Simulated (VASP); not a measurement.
# KBr (Pm-3m) in VASP: elastic constants with PBE

Aim: the elastic constants of KBr with PBE.

Program: VASP 6.6.1. These are calculated values, not measurements. Logs are shortened: lines on timing, memory, paths and dates and some standing lists are left out, and cuts for length are marked.

## (1) The cell of the first run

Symmetry: Pm-3m, No. 221, cubic system. The conventional cell has a = 3.967 Å, b = 3.967 Å, c = 3.967 Å, α = 90.00°, β = 90.00°, γ = 90.00°. K (site symmetry m-3m) has 8 Br at 3.44 Å and 6 K at 3.97 Å within 4.5 Å. Br (site symmetry m-3m) has 8 K at 3.44 Å and 6 Br at 3.97 Å within 4.5 Å.

## (2) Elastic constants, PBE

Contents of INCAR:

```
  PREC = Accurate
  ENCUT = 600
  EDIFF = 1E-8
  ISMEAR = 0
  SIGMA = 0.01
  LREAL = F
  LASPH = T
  NELM = 80
  ALGO = Normal
  ISIF = 3
  LWAVE = F
  LCHARG = F
  GGA = PE
  IBRION = 6
  NFREE = 2
  POTIM = 0.015
  NSW = 1
```

Contents of KPOINTS:

```
Automatic mesh
0
Gamma
  6 6 6
```

Contents of POSCAR:

```
KBr
1.0
    3.9669000000      0.0000000000      0.0000000000
    0.0000000000      3.9669000000      0.0000000000
    0.0000000000      0.0000000000      3.9669000000
K Br
1 1
Direct
    0.0000000000      0.0000000000      0.0000000000
    0.5000000000      0.5000000000      0.5000000000
```

Potentials or basis: VASP PAW PBE potentials, release 64 (K_sv, Br).

Run with:

```sh
$ cat potpaw_PBE.64/K_sv/POTCAR potpaw_PBE.64/Br/POTCAR > POTCAR
$ mpirun -np 1 vasp_std > vasp.out
```

OUTCAR:

```text
PREC = Accurate
   ENCUT = 600
   EDIFF = 1E-8
   ISMEAR = 0
   LREAL = F
   LASPH = T
   NELM = 80
   ISIF = 3
   GGA = PE
   IBRION = 6
   NFREE = 2
   POTIM = 0.015
   NSW = 1

 ion  position               nearest neighbor table
   1  0.000  0.000  0.000-
   2  0.500  0.500  0.500-

  LATTYP: Found a simple cubic cell.
 ALAT       =     3.9669000000

  Lattice vectors:

 A1 = (   3.9669000000,   0.0000000000,   0.0000000000)
 A2 = (   0.0000000000,   3.9669000000,   0.0000000000)
 A3 = (   0.0000000000,   0.0000000000,   3.9669000000)

Analysis of symmetry for initial positions (statically):
=====================================================================
 Subroutine PRICEL returns:
 Original cell was already a primitive cell.

 Routine SETGRP: Setting up the symmetry group for a
 simple cubic supercell.

 Subroutine GETGRP returns: Found 48 space group operations
 (whereof 48 operations were pure point group operations)
 out of a pool of 48 trial point group operations.

The static configuration has the point symmetry O_h .

Analysis of symmetry for dynamics (positions and initial velocities):
=====================================================================
 Subroutine PRICEL returns:
 Original cell was already a primitive cell.

 Routine SETGRP: Setting up the symmetry group for a
 simple cubic supercell.

 Subroutine GETGRP returns: Found 48 space group operations
 (whereof 48 operations were pure point group operations)
 out of a pool of 48 trial point group operations.

The dynamic configuration has the point symmetry O_h .

 Subroutine INISYM returns: Found 48 space group operations
 (whereof 48 operations are pure point group operations),
 and found     1 'primitive' translations

----------------------------------------------------------------------------------------

                                     Primitive cell

  volume of cell :      62.4243

  direct lattice vectors                    reciprocal lattice vectors
     3.966900000  0.000000000  0.000000000     0.252086012  0.000000000  0.000000000
     0.000000000  3.966900000  0.000000000     0.000000000  0.252086012  0.000000000
     0.000000000  0.000000000  3.966900000     0.000000000  0.000000000  0.252086012

  length of vectors
     3.966900000  3.966900000  3.966900000     0.252086012  0.252086012  0.252086012

  position of ions in fractional coordinates (direct lattice)
     0.000000000  0.000000000  0.000000000
     0.500000000  0.500000000  0.500000000

  ion indices of the primitive-cell ions
   primitive index   ion index
                 1           1
                 2           2

----------------------------------------------------------------------------------------

 KPOINTS: Automatic mesh

Automatic generation of k-mesh.
 Grid dimensions read from file:
 generate k-points for:    6    6    6

 Generating k-lattice:

  Cartesian coordinates                     Fractional coordinates (reciprocal lattice)
     0.042014335  0.000000000  0.000000000     0.166666667  0.000000000  0.000000000
     0.000000000  0.042014335  0.000000000     0.000000000  0.166666667  0.000000000
[... 106 lines left out ...]

  FORCE on cell =-STRESS in cart. coord.  units (eV):
  Direction    XX          YY          ZZ          XY          YZ          ZX
  --------------------------------------------------------------------------------------
  -------------------------------------------------------------------------------------
  Total        0.3966997      0.3966997      0.3966997      0.0000000      0.0000000      0.0000000
  in kB       10.1816632     10.1816632     10.1816632      0.0000000      0.0000000      0.0000000
  external PRESSURE =      10.1816632 kB  Pullay stress =       0.0000000 kB
[... 89 lines left out ...]
  FREE ENERGIE OF THE ION-ELECTRON SYSTEM (eV)
  ---------------------------------------------------
  free  energy   TOTEN  =        -6.0593664809 eV

  energy  without entropy=       -6.0593664809  energy(sigma->0) =       -6.05936648

[... ionic steps 4 to 14 ...]

--------------------------------------- Ionic step       15  -------------------------------------------

 number of electron      15.9999997 magnetization

------------------------ aborting loop because EDIFF is reached ----------------------------------------
[... 67 lines left out ...]
--------------------------------------- Ionic step       17  -------------------------------------------

 number of electron      15.9999997 magnetization

 Free energy of the ion-electron system (eV)
  ---------------------------------------------------
  ext. energy  EPLUGINS =         0.00000000
  ---------------------------------------------------
  free energy    TOTEN  =        -6.06729147 eV

  energy without entropy =       -6.06729147  energy(sigma->0) =       -6.06729147

 E-fermi :  -0.4169     XC(G=0):  -8.0666

 val. band max:       -0.4709054215   @ k =   0.0000   0.5000   0.5000
 cond. band min:       3.5748252002   @ k =   0.0000   0.0000   0.0000
 fundamental gap:      4.0457306217
 Fermi energy:        -0.4168809236

 k-point     1 :       0.0000    0.0000    0.0000
  band No.  band energies     occupation
      1     -29.0614      2.00000
      2     -13.3674      2.00000
      3     -12.4819      2.00000
      4     -12.4819      2.00000
      5     -12.4818      2.00000
      6      -0.7504      2.00000
      7      -0.7504      2.00000
      8      -0.7504      2.00000
      9       3.5748      0.00000
     10       5.3098      0.00000
     11       5.3104      0.00000
     12       9.3061      0.00000
[... 331 lines left out ...]
 k-point    24 :       0.0000    0.1667    0.1667
  band No.  band energies     occupation
      1     -29.0550      2.00000
      2     -13.4197      2.00000
      3     -12.5248      2.00000
      4     -12.4703      2.00000
      5     -12.3729      2.00000
      6      -1.4148      2.00000
      7      -1.1421      2.00000
      8      -0.7272      2.00000
      9       4.7457      0.00000
     10       5.8784      0.00000
     11       6.2916      0.00000
     12       8.7749      0.00000

 [... further k-points ...]

------------------------ aborting loop because EDIFF is reached ----------------------------------------

  FORCE on cell =-STRESS in cart. coord.  units (eV):
  Direction    XX          YY          ZZ          XY          YZ          ZX
  --------------------------------------------------------------------------------------
  -------------------------------------------------------------------------------------
  Total        0.3971334      0.3972454      0.3972454     -0.0000000      0.0000000      0.0000000
  in kB       10.1927951     10.1956676     10.1956676     -0.0000000      0.0000000      0.0000000
  external PRESSURE =      10.1947101 kB  Pullay stress =       0.0000000 kB
[... 17 lines left out ...]
  FREE ENERGIE OF THE ION-ELECTRON SYSTEM (eV)
  ---------------------------------------------------
  free  energy   TOTEN  =        -6.0672914705 eV

  energy  without entropy=       -6.0672914705  energy(sigma->0) =       -6.06729147

 INTERNAL STRAIN TENSORS FROM STRAINED CELLS
 ============================================

 INTERNAL STRAIN TENSOR FOR ION    1 for displacements in x,y,z  (eV/Angst):
          X           Y           Z          XY          YZ          ZX
  --------------------------------------------------------------------------------
  x     0.00000     0.00000     0.00000     0.00000     0.00000     0.00000
  y     0.00000     0.00000     0.00000     0.00000     0.00000     0.00000
  z     0.00000     0.00000     0.00000     0.00000     0.00000     0.00000

 INTERNAL STRAIN TENSORS FROM DISPLACED ATOMS
 ============================================

 INTERNAL STRAIN TENSOR FOR ION    1 for displacements in x,y,z  (eV/Angst):
          X           Y           Z          XY          YZ          ZX
  --------------------------------------------------------------------------------
  x     0.00000     0.00000     0.00000     0.00000     0.00000     0.00000
  y     0.00000     0.00000     0.00000     0.00000     0.00000     0.00000
  z     0.00000     0.00000     0.00000     0.00000     0.00000     0.00000

 INTERNAL STRAIN TENSOR FOR ION    2 for displacements in x,y,z  (eV/Angst):
          X           Y           Z          XY          YZ          ZX
  --------------------------------------------------------------------------------
  x     0.00000     0.00000     0.00000     0.00000     0.00000     0.00000
  y     0.00000     0.00000     0.00000     0.00000     0.00000     0.00000
  z     0.00000     0.00000     0.00000     0.00000     0.00000     0.00000

 Eigenvectors and eigenvalues of the dynamical matrix
 ----------------------------------------------------

   1 f  =    2.741253 THz    17.223801 2PiTHz   91.438358 cm-1    11.336906 meV
             X         Y         Z           dx          dy          dz
      0.000000  0.000000  0.000000    -0.298493   -0.763572   -0.000000
      1.983450  1.983450  1.983450     0.208472    0.533290   -0.000000
[... 21 lines left out ...]
   6 f/i=    0.002014 THz     0.012654 2PiTHz    0.067177 cm-1     0.008329 meV
             X         Y         Z           dx          dy          dz
      0.000000  0.000000  0.000000    -0.040191    0.019406   -0.570848
      1.983450  1.983450  1.983450    -0.057546    0.027785   -0.817348

--------------------------------------------------------------------------------------------------------

 ELASTIC MODULI CONTR FROM IONIC RELAXATION (kBar)
 Direction    XX          YY          ZZ          XY          YZ          ZX
 --------------------------------------------------------------------------------
 XX           0.0000      0.0000      0.0000      0.0000      0.0000      0.0000
 YY           0.0000      0.0000      0.0000      0.0000      0.0000      0.0000
 ZZ           0.0000      0.0000      0.0000      0.0000      0.0000      0.0000
 XY           0.0000      0.0000      0.0000      0.0000      0.0000      0.0000
 YZ           0.0000      0.0000      0.0000      0.0000      0.0000      0.0000
 ZX           0.0000      0.0000      0.0000      0.0000      0.0000      0.0000
 --------------------------------------------------------------------------------

 TOTAL ELASTIC MODULI (kBar)
 Direction    XX          YY          ZZ          XY          YZ          ZX
 --------------------------------------------------------------------------------
 XX         450.3170     65.9117     65.9117      0.0000      0.0000     -0.0000
 YY          65.9117    450.3170     65.9117      0.0000      0.0000     -0.0000
 ZZ          65.9117     65.9117    450.3170      0.0000      0.0000      0.0000
 XY           0.0000      0.0000      0.0000     58.3935      0.0000      0.0000
 YZ           0.0000      0.0000      0.0000      0.0000     58.3935      0.0000
 ZX          -0.0000     -0.0000      0.0000      0.0000      0.0000     58.3935
 --------------------------------------------------------------------------------
```

It took 3.7 min on 1 thread of Intel Xeon Platinum 8488C (Sapphire Rapids), shared host; peak memory 0.28 GiB.

Results:

| Property | Result |
| --- | --- |
| Elastic constants C11, C12, C44 | 46, 8, 6 GPa |
| Voigt bulk modulus | 20 GPa |
| Highest phonon frequency at Γ, LO-TO splitting left out | 91 cm⁻¹ |

Phonon frequencies in cm⁻¹ (negative: imaginary):
```tsv
q point	frequencies
(0.000, 0.000, 0.000)	0 0 0 91 91 91
```

Elastic tensor in Voigt notation (GPa, in the Cartesian axes of the cell as first typed):
```
46  8  8  0  0  0
 8 46  8  0  0  0
 8  8 46  0  0  0
 0  0  0  6  0  0
 0  0  0  0  6  0
 0  0  0  0  0  6
```

Clamped-ion elastic tensor (GPa):
```
46  8  8  0  0  0
 8 46  8  0  0  0
 8  8 46  0  0  0
 0  0  0  6  0  0
 0  0  0  0  6  0
 0  0  0  0  0  6
```

Note on the elastic constants: the cell is under a pressure of 1.0 GPa, the mean of the first three numbers on OUTCAR's first "in kB" line. By convention, VASP's IBRION = 6 tables give the curvature of the energy in logarithmic strain, while the moduli and stability follow from the slopes of stress against strain. In a stressed cell the two differ by the pressure in the nine constants of the upper-left block (C11, C12, …, C33). So 1.0 GPa was added to those nine, and the others, such as C44, are unchanged. That makes C11 46 GPa in place of 45, and the Voigt bulk modulus 20 GPa in place of 19. The table in the OUTCAR excerpt is as VASP printed it.

Caveat: the cell is under stress, which shifts elastic constants.
